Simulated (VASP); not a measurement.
# CsSnBr3 (Pm-3m) in VASP: further runs

CsSnBr3 is run at these levels: PBEsol; tasks: single point.

All numbers are computed with VASP 6.6.1; they aren't measurements. Logs are shortened: lines on timing, memory, paths and dates and some standing lists are left out, and cuts for length are marked.

## (1) The cell of the first run

Symmetry: Pm-3m, No. 221, cubic system. Conventional cell: a = 5.720 Å, b = 5.720 Å, c = 5.720 Å, α = 90.00°, β = 90.00°, γ = 90.00°. Cs (site symmetry m-3m) has 12 Br at 4.04 Å and 8 Sn at 4.95 Å within 5.3 Å. Sn (site symmetry m-3m) has 6 Br at 2.86 Å within 3.8 Å. Br (site symmetry 4/mmm) has 2 Sn at 2.86 Å within 3.8 Å.

## (2) Single point, PBEsol (37.43 Å³/atom)

Contents of INCAR:

```
SYSTEM = CsSnBr3
  PREC = Accurate
  ENCUT = 500
  EDIFF = 1E-6
  ISMEAR = -1
  SIGMA = 0.05
  LREAL = .False.
  LASPH = .True.
  NELM = 120
  ALGO = Normal
  ISIF = 2
  LWAVE = .False.
  LCHARG = .True.
  GGA = PS
  LELF = .True.
  LVHAR = .True.
  NBANDS = 30
  GGA_COMPAT = .False.
```

Contents of KPOINTS:

```
Automatic mesh
0
Gamma
  5 5 5
  0 0 0
```

Contents of POSCAR:

```
CsSnBr3
1.0
    5.7198087843      0.0000000000      0.0000000000
    0.0000000000      5.7198087843      0.0000000000
    0.0000000000      0.0000000000      5.7198087843
Cs Sn Br
1 1 3
Direct
    0.0000000000      0.0000000000      0.0000000000
    0.5000000000      0.5000000000      0.5000000000
    0.0000000000      0.5000000000      0.5000000000
    0.5000000000      0.5000000000      0.0000000000
    0.5000000000      0.0000000000      0.5000000000
```

Potentials or basis: VASP PAW PBE potentials, release 64 (Cs_sv, Sn_d, Br).

Command:

```
> cat potpaw_PBE.64/Cs_sv/POTCAR potpaw_PBE.64/Sn_d/POTCAR potpaw_PBE.64/Br/POTCAR > POTCAR
> mpirun -np 1 vasp_std > vasp.out
```

OUTCAR:

```text
SYSTEM = CsSnBr3
   PREC = Accurate
   ENCUT = 500
   EDIFF = 1E-6
   ISMEAR = -1
   LREAL = .False.
   LASPH = .True.
   NELM = 120
   ISIF = 2
   GGA = PS

 ion  position               nearest neighbor table
   1  0.000  0.000  0.000-
   2  0.500  0.500  0.500-   3 2.86   4 2.86   5 2.86   4 2.86   5 2.86   3 2.86
   3  0.000  0.500  0.500-   2 2.86   2 2.86
   4  0.500  0.500  0.000-   2 2.86   2 2.86
   5  0.500  0.000  0.500-   2 2.86   2 2.86

  LATTYP: Found a simple cubic cell.
 ALAT       =     5.7198087843

  Lattice vectors:

 A1 = (   5.7198087843,   0.0000000000,   0.0000000000)
 A2 = (   0.0000000000,   5.7198087843,   0.0000000000)
 A3 = (   0.0000000000,   0.0000000000,   5.7198087843)

Analysis of symmetry for initial positions (statically):
=====================================================================
 Subroutine PRICEL returns:
 Original cell was already a primitive cell.

 Routine SETGRP: Setting up the symmetry group for a
 simple cubic supercell.

 Subroutine GETGRP returns: Found 48 space group operations
 (whereof 48 operations were pure point group operations)
 out of a pool of 48 trial point group operations.

The static configuration has the point symmetry O_h .

Analysis of symmetry for dynamics (positions and initial velocities):
=====================================================================
 Subroutine PRICEL returns:
 Original cell was already a primitive cell.

 Routine SETGRP: Setting up the symmetry group for a
 simple cubic supercell.

 Subroutine GETGRP returns: Found 48 space group operations
 (whereof 48 operations were pure point group operations)
 out of a pool of 48 trial point group operations.

The dynamic configuration has the point symmetry O_h .

 Subroutine INISYM returns: Found 48 space group operations
 (whereof 48 operations are pure point group operations),
 and found     1 'primitive' translations

----------------------------------------------------------------------------------------

                                     Primitive cell

  volume of cell :     187.1305

  direct lattice vectors                    reciprocal lattice vectors
     5.719808784  0.000000000  0.000000000     0.174831019  0.000000000  0.000000000
[... 73 lines left out ...]
   LSORBIT =      F    spin-orbit coupling
   LASPH  =      T    aspherical Exc in radial PAW
   ENCUT  =  500.0 eV  36.75 Ry    6.06 a.u.  10.43 10.43 10.43*2*pi/ulx,y,z
   NELM   =    120;   NELMIN=  2; NELMDL= -5     # of ELM steps
   EDIFF  = 0.1E-05   stopping-criterion for ELM
   LREAL  =      F    real-space projection
   EDIFFG = 0.1E-04   stopping-criterion for IOM
   NSW    =      0    number of steps for IOM
   IBRION =     -1    ionic relax: 0-MD 1-quasi-New 2-CG
   NFREE  =      0    steps in history (QN), initial steepest desc. (CG)
   ISIF   =      2    stress and relaxation
   ISYM   =      2    0-nonsym 1-usesym 2-fastsym
   POTIM  = 0.5000    time-step for ionic-motion
   TEBEG  =    0.0;   TEEND  =   0.0 temperature during run
   PSTRESS=    0.0 pullay stress
   NELECT =      44.0000    total number of electrons
   NUPDOWN=      -1.0000    fix difference up-down
   EMIN   =  10.00;   EMAX   =-10.00  energy-range for DOS
   EFERMI =   0.00;   METHOD = LEGACY
   ISMEAR =    -1;   SIGMA  =   0.05  broadening in eV -4-tet -1-fermi 0-gaus
   EFERMI_NEDOS =   21; number of points for ismear=-14 and -15
   IALGO  =     38    algorithm
   IMIX   =      4    mixing-type and parameters
     AMIX     =   0.40;   BMIX     =  1.00
     AMIX_MAG =   1.60;   BMIX_MAG =  1.00
  volume/ion in A,a.u.               =      37.43       252.56
  Fermi-wavevector in a.u.,A,eV,Ry     =   1.010441  1.909456 13.891421  1.020991
  Thomas-Fermi vector in A             =   2.143430
   LORBIT       =      0    0 simple, 1 ext, 2 COOP (PROOUT), +10 PAW based schemes
   GGA     = PS    functional components
   LHFCALC =     F    Hartree Fock is set to
   AEXX    =    0.0000 exact exchange contribution
   IVDW    =     0    specifies the selected vdW correction
   LEPSILON=     F    determine dielectric tensor
   LRPA    =     F    only Hartree local field effects (RPA)
 non-spin polarized calculation
  energy-cutoff  :      500.00
  volume of cell :      187.13
 maximum number of plane-waves:      4776
 NGX is ok and might be reduce to    42
   NGX = 21   NGY = 21   NGZ = 21

 number of electron      43.9999998 magnetization

 Free energy of the ion-electron system (eV)
  ---------------------------------------------------
  ext. energy  EPLUGINS =         0.00000000
  ---------------------------------------------------
  free energy    TOTEN  =       -16.83675809 eV

  energy without entropy =      -16.83675808  energy(sigma->0) =      -16.83675809

 E-fermi :   2.5968     XC(G=0):  -8.1094

 val. band max:        1.7512427600   @ k =   0.4000   0.4000   0.4000
 cond. band min:       3.4772030011   @ k =   0.4000   0.4000   0.4000
 fundamental gap:      1.7259602411
 Fermi energy:         2.5967653718

 k-point     1 :       0.0000    0.0000    0.0000
  band No.  band energies     occupation
      1     -19.7215      2.00000
      2     -19.4794      2.00000
      3     -19.4794      2.00000
      4     -19.4354      2.00000
      5     -19.4354      2.00000
      6     -19.4354      2.00000
[... 319 lines left out ...]
     29       6.9431      0.00000
     30       8.0048      0.00000

------------------------ aborting loop because EDIFF is reached ----------------------------------------

  FORCE on cell =-STRESS in cart. coord.  units (eV):
  Direction    XX          YY          ZZ          XY          YZ          ZX
  --------------------------------------------------------------------------------------
  -------------------------------------------------------------------------------------
  Total        0.4735718      0.4735718      0.4735718      0.0000000     -0.0000000     -0.0000000
  in kB        4.0546365      4.0546365      4.0546365      0.0000000     -0.0000000     -0.0000000
  external PRESSURE =       4.0546365 kB  Pullay stress =       0.0000000 kB

 VOLUME and BASIS-vectors are now :
 -----------------------------------------------------------------------------
  energy-cutoff  :      500.00
  volume of cell :      187.13
      direct lattice vectors                 reciprocal lattice vectors
     5.719808784  0.000000000  0.000000000     0.174831019  0.000000000  0.000000000
     0.000000000  5.719808784  0.000000000     0.000000000  0.174831019  0.000000000
     0.000000000  0.000000000  5.719808784     0.000000000  0.000000000  0.174831019

 POSITION                                       TOTAL-FORCE (eV/Angst)
 -----------------------------------------------------------------------------------
      0.00000      0.00000      0.00000         0.000000      0.000000      0.000000
      2.85990      2.85990      2.85990         0.000000      0.000000      0.000000
      0.00000      2.85990      2.85990         0.000000      0.000000      0.000000
      2.85990      2.85990      0.00000         0.000000      0.000000      0.000000
      2.85990      0.00000      2.85990         0.000000      0.000000      0.000000
 -----------------------------------------------------------------------------------
    total drift:                                0.000000     -0.000000     -0.000000

  FREE ENERGIE OF THE ION-ELECTRON SYSTEM (eV)
  ---------------------------------------------------
  free  energy   TOTEN  =       -16.8367580932 eV

  energy  without entropy=      -16.8367580826  energy(sigma->0) =      -16.83675809
```

OSZICAR:

```text
N       E                     dE             d eps       ncg     rms          rms(c)
DAV:   1     0.381277454796E+03    0.38128E+03   -0.18929E+04   600   0.140E+03
DAV:   2     0.345187542308E+02   -0.34676E+03   -0.32862E+03   680   0.315E+02
DAV:   3    -0.151995883157E+02   -0.49718E+02   -0.49137E+02   714   0.126E+02
DAV:   4    -0.171484094274E+02   -0.19488E+01   -0.19391E+01   752   0.292E+01
DAV:   5    -0.171898736340E+02   -0.41464E-01   -0.41445E-01   720   0.427E+00    0.618E+00
DAV:   6    -0.168581158142E+02    0.33176E+00   -0.56532E-01   872   0.434E+00    0.354E+00
DAV:   7    -0.168335821442E+02    0.24534E-01   -0.27892E-01   786   0.243E+00    0.962E-01
DAV:   8    -0.168361817726E+02   -0.25996E-02   -0.35947E-02   738   0.128E+00    0.159E-01
DAV:   9    -0.168365007217E+02   -0.31895E-03   -0.26923E-03   824   0.380E-01    0.657E-02
DAV:  10    -0.168367252792E+02   -0.22456E-03   -0.41642E-04   780   0.103E-01    0.367E-02
DAV:  11    -0.168367570672E+02   -0.31788E-04   -0.15012E-04   736   0.845E-02    0.197E-02
DAV:  12    -0.168367581824E+02   -0.11151E-05   -0.14696E-05   756   0.187E-02    0.116E-02
DAV:  13    -0.168367580932E+02    0.89184E-07   -0.88261E-07   520   0.609E-03
   1 F= -.16836758E+02 E0= -.16836758E+02  d E =-.105792E-07
```

It took 71 s on 1 thread of Intel Xeon 8259CL, shared host; peak memory 0.28 GiB.

What came out:

- Free energy: -16.8368 eV
- Pressure: 0.4 GPa
- Band gap on the k mesh: 1.73 eV

Caveat: the PAW data sets were made with another functional, which shifts forces and pressure a little; spin-orbit coupling is left out, which moves the levels of the heavy elements; an odd mesh through Γ misses points on the zone boundary, where band edges can lie.

## (3) Single point, PBEsol (38.22 Å³/atom)

This run uses another cell than the first one, of 38.22 Å³/atom.

Contents of INCAR:

```
SYSTEM = CsSnBr3
PREC     = Accurate       ! precision mode
ENCUT    = 500            ! plane-wave cutoff, eV
EDIFF    = 1E-6           ! SCF threshold, eV
ISMEAR   = -1             ! smearing method
SIGMA    = 0.05           ! smearing width, eV
LREAL    = .FALSE.        ! projectors in reciprocal space
LASPH    = .TRUE.         ! aspherical terms in the spheres
NELM     = 120            ! most SCF steps
ALGO     = Normal         ! electronic algorithm
ISIF     = 2              ! what is computed and relaxed
LWAVE    = .FALSE.        ! write WAVECAR
LCHARG   = .TRUE.         ! write CHGCAR
GGA      = PS             ! functional
LELF     = .TRUE.         ! ELF
LVHAR    = .TRUE.       
NBANDS   = 30             ! bands
GGA_COMPAT= .FALSE.
```

Contents of KPOINTS:

```
Automatic mesh
0
G
  5 5 5
  0 0 0
```

Changes to POSCAR since step 2:

```diff
@@ -2,5 +2,5 @@
 1.0
-    5.7198087843      0.0000000000      0.0000000000
-    0.0000000000      5.7198087843      0.0000000000
-    0.0000000000      0.0000000000      5.7198087843
+    5.7600904550      0.0000000000      0.0000000000
+    0.0000000000      5.7600904550      0.0000000000
+    0.0000000000      0.0000000000      5.7600904550
 Cs Sn Br
```

Potentials or basis: VASP PAW PBE potentials, release 64 (Cs_sv, Sn_d, Br).

Command:

```
> cat potpaw_PBE.64/Cs_sv/POTCAR potpaw_PBE.64/Sn_d/POTCAR potpaw_PBE.64/Br/POTCAR > POTCAR
> mpirun -np 1 vasp_std > vasp.out
```

Run time: 87 s. Hardware: 1 thread of Intel Xeon 8259CL, shared host; peak memory 0.28 GiB.

Results (log left out):

| Item | Value |
| --- | --- |
| Free energy | -16.8414 eV |
| Pressure | -0.1 GPa |
| Band gap on the k mesh | 1.76 eV |

Levels at points of the mesh, in eV from the valence-band top:
```
           k point  band 20  band 21  band 22  band 23  band 24  band 25
(0.00, 0.00, 0.00)    -2.13    -2.13    -2.13     2.92     3.93     3.93
```

Caveat: the PAW data sets were made with another functional, which shifts forces and pressure a little; spin-orbit coupling is left out, which moves the levels of the heavy elements; an odd mesh through Γ misses points on the zone boundary, where band edges can lie.

## (4) Single point, PBEsol (39.02 Å³/atom)

This run uses another cell than the first one, of 39.02 Å³/atom.

Contents of INCAR:

```
SYSTEM = CsSnBr3
PREC     = Accurate       ! precision mode
ENCUT    = 500            ! plane-wave cutoff, eV
EDIFF    = 1E-6           ! SCF threshold, eV
ISMEAR   = -1             ! smearing method
SIGMA    = 0.05           ! smearing width, eV
LREAL    = .False.        ! projectors in reciprocal space
LASPH    = .True.         ! aspherical terms in the spheres
NELM     = 120            ! most SCF steps
ALGO     = Normal         ! electronic algorithm
ISIF     = 2              ! what is computed and relaxed
LWAVE    = .False.        ! write WAVECAR
LCHARG   = .False.        ! write CHGCAR
GGA      = PS             ! functional
NBANDS   = 30             ! bands
GGA_COMPAT= .False.
```

Contents of KPOINTS:

```
Automatic mesh
0
Gamma
  5 5 5
  0 0 0
```

Changes to POSCAR since step 3:

```diff
@@ -2,5 +2,5 @@
 1.0
-    5.7600904550      0.0000000000      0.0000000000
-    0.0000000000      5.7600904550      0.0000000000
-    0.0000000000      0.0000000000      5.7600904550
+    5.7998164721      0.0000000000      0.0000000000
+    0.0000000000      5.7998164721      0.0000000000
+    0.0000000000      0.0000000000      5.7998164721
 Cs Sn Br
```

Command:

```
> cat potpaw_PBE.64/Cs_sv/POTCAR potpaw_PBE.64/Sn_d/POTCAR potpaw_PBE.64/Br/POTCAR > POTCAR
> mpirun -np 1 vasp_std > vasp.out
```

It took 80 s on 1 thread of Intel Xeon 8259CL, shared host; peak memory 0.28 GiB.

The run converged. Its results:

```yaml
Free_energy: -16.8345 eV
Pressure: -0.5 GPa
Band_gap_on_the_k_mesh: 1.80 eV
```

Levels at points of the mesh, in eV from the valence-band top:
```tsv
k point	band 18	band 19	band 20	band 21	band 22	band 23	band 24	band 25	band 26	band 27
(0.00, 0.00, 0.00)	-2.17	-2.17	-2.03	-2.03	-2.03	2.99	4.04	4.04	4.69	4.69
```

Caveat: the PAW data sets were made with another functional, which shifts forces and pressure a little; spin-orbit coupling is left out, which moves the levels of the heavy elements; an odd mesh through Γ misses points on the zone boundary, where band edges can lie.

## (5) Overview

| cell | gap on the mesh (eV) | pressure (GPa) |
| --- | --- | --- |
| a = 5.720 Å, 5 atoms | 1.73 | 0.4 |
| a = 5.760 Å, 5 atoms | 1.76 | -0.1 |
| a = 5.800 Å, 5 atoms | 1.80 | -0.5 |

Alike in all rows: task single point; level PBEsol; potentials or basis VASP PAW PBE potentials, release 64 (Cs_sv, Sn_d, Br); no spin polarisation; k mesh 5 × 5 × 5; cutoff (eV) 500; smearing fermi-dirac 0.05 eV.

Caveats: the PAW data sets were made with another functional, which shifts forces and pressure a little; spin-orbit coupling is left out, which moves the levels of the heavy elements; an odd mesh through Γ misses points on the zone boundary, where band edges can lie.

Total energies depend on the potentials used, so only differences within one code and one set of settings carry meaning.
